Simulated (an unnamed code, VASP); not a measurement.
Given: the input of a run of the unnamed code on NbC.

The input input.yaml:

```yaml
crystal:
  lattice:
    - [0.0, 2.1889341392, 2.1889341392]
    - [2.1889341392, 0.0, 2.1889341392]
    - [2.1889341392, 2.1889341392, 0.0]
  atoms:
    - { symbol: Nb, position: [0.0, 0.0, 0.0] }
    - { symbol: C, position: [0.5, 0.5, 0.5] }
kpoints:
  mp_grid: { grid: [10, 10, 10] }
scf:
  occupations: { method: fermi_dirac, width: 0.05 }
hamiltonian:
  xc: pbesol
  pseudopotentials: { kind: all_electron, lapw: { basis_error: 0.0005 } }
output:
  forces: true
  stress: true
  eigenvalues: true
```

Potentials or basis: all-electron LAPW, scalar-relativistic.

Command:

```bash
$ dft run input.yaml --threads 1 --pin off --max-ram 3072MiB --backend cpu --events-out ev --progress --plain --runs-dir out
```

**Question.** Translate it to VASP 6.6.1. Potentials there: VASP PAW PBE potentials, release 64 (Nb_sv, C).

**Answer.** As run (the cutoff follows the program's own potentials):

INCAR

```
PREC = Accurate
ENCUT = 600
EDIFF = 1E-6
ISMEAR = -1
SIGMA = 0.05
LREAL = F
LASPH = T
NELM = 120
ALGO = Normal
ISIF = 2
LWAVE = F
LCHARG = T
GGA = PS
LELF = T
LVHAR = T
NBANDS = 16
GGA_COMPAT = F
```

KPOINTS

```
Automatic mesh
0
Gamma
  10 10 10
```

POSCAR

```
NbC
1.0
    0.0000000000      2.1889341392      2.1889341392
    2.1889341392      0.0000000000      2.1889341392
    2.1889341392      2.1889341392      0.0000000000
Nb C
1 1
Direct
    0.0000000000      0.0000000000      0.0000000000
    0.5000000000      0.5000000000      0.5000000000
```

Potentials or basis: VASP PAW PBE potentials, release 64 (Nb_sv, C).

Run with:

```bash
$ cat potpaw_PBE.64/Nb_sv/POTCAR potpaw_PBE.64/C/POTCAR > POTCAR
$ mpirun -np 1 vasp_std > vasp.out
```

Both were run:

|  | VASP | unnamed code | unnamed code less VASP |
| --- | --- | --- | --- |
| gap on the k mesh at the Fermi level (eV) | none | none | - |
| pressure (GPa) | 16.7 | 17.2 | +0.55 |

VASP's potentials were made for PBE, not for PBEsol. A gap of «none» marks a metal or a gap that the smearing closes. The unnamed code ran all-electron here, and VASP with PAW potentials.

Cost of the runs:

- unnamed code: 6.6 s of wall time on 1 thread of an Arm Neoverse V2, started by `dft run input.yaml --threads 1 --pin off --max-ram 3072MiB --backend cpu --events-out ev --progress --plain --runs-dir out`.

Each time is that of a single run on a host shared with other jobs, which can slow it. A time includes anything else that the run computed. The unnamed code was a development build. These times show the scale of the cost.
